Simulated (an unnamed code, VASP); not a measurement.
## GaH6 in VASP and in the unnamed code

Contents of INCAR:

```
SYSTEM = GaH6
ALGO = Normal ; EDIFF = 1E-7
EDIFFG = -0.01 ; ENCUT = 1230
GGA = PE ; GGA_COMPAT = .FALSE.
IBRION = 2 ; ISIF = 3
ISMEAR = 0 ; LASPH = .TRUE.
LCHARG = .FALSE. ; LREAL = .FALSE.
LWAVE = .FALSE. ; NELM = 120
NELMIN = 4 ; NSW = 100
PREC = Accurate ; SIGMA = 0.1
```

The input KPOINTS:

```
k-points
0
G
  8 8 8
  0 0 0
```

POSCAR

```
GaH6
1.0
    4.7815297408      0.0000000000      0.0000000000
    0.0000000000      4.7815297408      0.0000000000
    0.0000000000      0.0000000000      4.7815297408
Ga H
1 6
Direct
    0.0000000000      0.0000000000      0.0000000000
    0.5000000000      0.5000000000      0.0786874157
    0.5000000000      0.5000000000      0.9213125843
    0.0786874157      0.5000000000      0.5000000000
    0.9213125843      0.5000000000      0.5000000000
    0.5000000000      0.0786874157      0.5000000000
    0.5000000000      0.9213125843      0.5000000000
```

Input for the unnamed code:

```yaml
crystal:
  lattice:
    - [4.7815297408, 0.0, 0.0]
    - [0.0, 4.7815297408, 0.0]
    - [0.0, 0.0, 4.7815297408]
  atoms:
    - { symbol: Ga, position: [0.0, 0.0, 0.0] }
    - { symbol: H, position: [0.5, 0.5, 0.0786874157] }
    - { symbol: H, position: [0.5, 0.5, 0.9213125843] }
    - { symbol: H, position: [0.0786874157, 0.5, 0.5] }
    - { symbol: H, position: [0.9213125843, 0.5, 0.5] }
    - { symbol: H, position: [0.5, 0.0786874157, 0.5] }
    - { symbol: H, position: [0.5, 0.9213125843, 0.5] }
basis:
  ecutwfc: 420
kpoints:
  mp_grid: { grid: [8, 8, 8] }
hamiltonian:
  xc: pbe
scf:
  occupations: { method: gaussian, width: 0.1 }
output:
  forces: true
  stress: true
  eigenvalues: true
relax:
  adjacent_minimum: "off"
  f_tol: 0.01
  max_steps: 80
  cell: { stress_tol: 0.05 }
```

Change from the starting cell: species swapped into the SrB6 type (Pm-3m, No. 221).

Alike in both runs: task relaxation of cell and atoms; functional PBE; k mesh 8 × 8 × 8; occupations gaussian, width 0.1 eV; no spin polarisation.

```csv
,VASP,unnamed code
version,VASP 6.6.1,unnamed code
potentials or method,"VASP PAW PBE potentials, release 64 (Ga_d, H_h)","scalar-relativistic, plane waves, PAW"
plane-wave cutoff (eV),1230,420
valence electrons in the cell,19,19
```

|  | VASP | unnamed code | unnamed code less VASP |
| --- | --- | --- | --- |
| gap on the k mesh at the Fermi level, each at its own relaxed structure (eV) | none | none | - |
| relaxed volume (Å³/atom) | 15.62 | 15.81 | +0.189 |
| relaxed length of the cell vector where the two differ most in proportion (Å) | 4.782 | 4.801 | +0.0193 |

A gap of «none» marks a metal or a gap that the smearing closes.

Run times:

- unnamed code: 18 s of wall time on 1 thread of an Arm Neoverse V2, started by `dft run input.yaml --threads 1 --pin off --max-ram 2048MiB --backend cpu --events-out ev --progress --plain --runs-dir out`.

Each time is that of a single run on a shared host, so it is rough. The unnamed code's time covers its whole relaxation, of 6 steps. The unnamed code was a development build.
